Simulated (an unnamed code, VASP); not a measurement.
**Y: VASP beside the unnamed code**

File POSCAR:

```
Y
1.0
    3.6474000000      0.0000000000      0.0000000000
   -1.8237000000      3.1587410578      0.0000000000
    0.0000000000      0.0000000000      5.7306000000
Y
2
Direct
    0.6666666667      0.3333333333      0.7500000000
    0.3333333333      0.6666666667      0.2500000000
```

Contents of INCAR.step1:

```
PREC = Accurate ; ENCUT = 520
ISMEAR = -1 ; SIGMA = 0.05
LREAL = F ; LASPH = T
NELM = 150 ; MAGMOM = 0 0 0 0 0 0
LSORBIT = T ; GGA_COMPAT = F
LMAXMIX = 4 ; NBANDS = 34
GGA = PE ; ALGO = Normal
EDIFF = 1E-4 ; LWAVE = T
LCHARG = F
```

File INCAR.step2:

```
PREC = Accurate ; ENCUT = 520
EDIFF = 1E-7 ; ISMEAR = -1
SIGMA = 0.05 ; LREAL = F
LASPH = T ; NELM = 150
ALGO = Normal ; ISIF = 2
LWAVE = F ; LCHARG = T
MAGMOM = 0 0 0 0 0 0 ; LORBIT = 11
LSORBIT = T ; GGA_COMPAT = F
LORBMOM = T ; LMAXMIX = 4
METAGGA = R2SCAN ; LMIXTAU = T
LVHAR = T ; NBANDS = 34
ISTART = 1
```

File KPOINTS:

```
Automatic mesh
0
Gamma
  8 8 5
```

input.yaml

```yaml
crystal:
  lattice:
    - [3.6474, 0.0, 0.0]
    - [-1.8237, 3.1587410578, 0.0]
    - [0.0, 0.0, 5.7306]
  atoms:
    - { symbol: "Y", position: [0.6666666667, 0.3333333333, 0.75] }
    - { symbol: "Y", position: [0.3333333333, 0.6666666667, 0.25] }
hamiltonian:
  xc: r2scan
  pseudopotentials: { kind: paw_fr }
magnetization:
  noncollinear: true
  spin_orbit: true
kpoints:
  mp_grid: { grid: [8, 8, 5] }
  band_path:
    path:
      - [[0.0, 0.0, 0.0], [0.5, 0.0, 0.0], [0.3333333333, 0.3333333333, 0.0], [0.0, 0.0, 0.0], [0.0, 0.0, 0.5], [0.5, 0.0, 0.5], [0.3333333333, 0.3333333333, 0.5], [0.0, 0.0, 0.5]]
      - [[0.5, 0.0, 0.5], [0.5, 0.0, 0.0]]
      - [[0.3333333333, 0.3333333333, 0.0], [0.3333333333, 0.3333333333, 0.5]]
    npoints: 14
scf:
  occupations: { method: fermi_dirac, width: 0.05 }
  n_extra_bands: 6
output:
  forces: true
  stress: true
  eigenvalues: true
  fatbands: false
  write_density: true
  write_potential: true
  elf: true
  volumetric_format: npy
```

Alike in both runs: functional r2SCAN; k mesh 8 × 8 × 5; occupations fermi-dirac, width 0.05 eV; non-collinear spin, spin-orbit coupling.

```csv
,VASP,unnamed code
version,VASP 6.6.1,unnamed code
potentials or method,"VASP PAW PBE potentials, release 64 (Y_sv)",unnamed-code PAW
plane-wave cutoff (eV),520,500
valence electrons in the cell,22,22
task,single point,band structure
```

```csv
,VASP,unnamed code,unnamed code less VASP
pressure (GPa),0.7,0.7,-0.04
"traceless stress, the component that is largest in VASP (GPa)",-0.43,-0.44,-0.015
```

VASP's potentials were made for PBE, not for r2SCAN.

Run times:

|  | VASP | unnamed code |
| --- | --- | --- |
| wall time | not given | 24 s |
| run on | 1 core | 2 threads |
| processor | Intel Xeon 8259CL | Intel Xeon Platinum 8375C (Ice Lake) |
| launch command | `mpirun -np 1 vasp_ncl > vasp.out` | `dft run input.yaml --threads 2 --pin off --max-ram 5632MiB --backend cpu --events-out ev --progress --plain --runs-dir out` |

Each run was timed once on a shared host, so it is rough. A run may also have computed things that aren't shown. The unnamed code was a development build. These times show the scale of the cost.
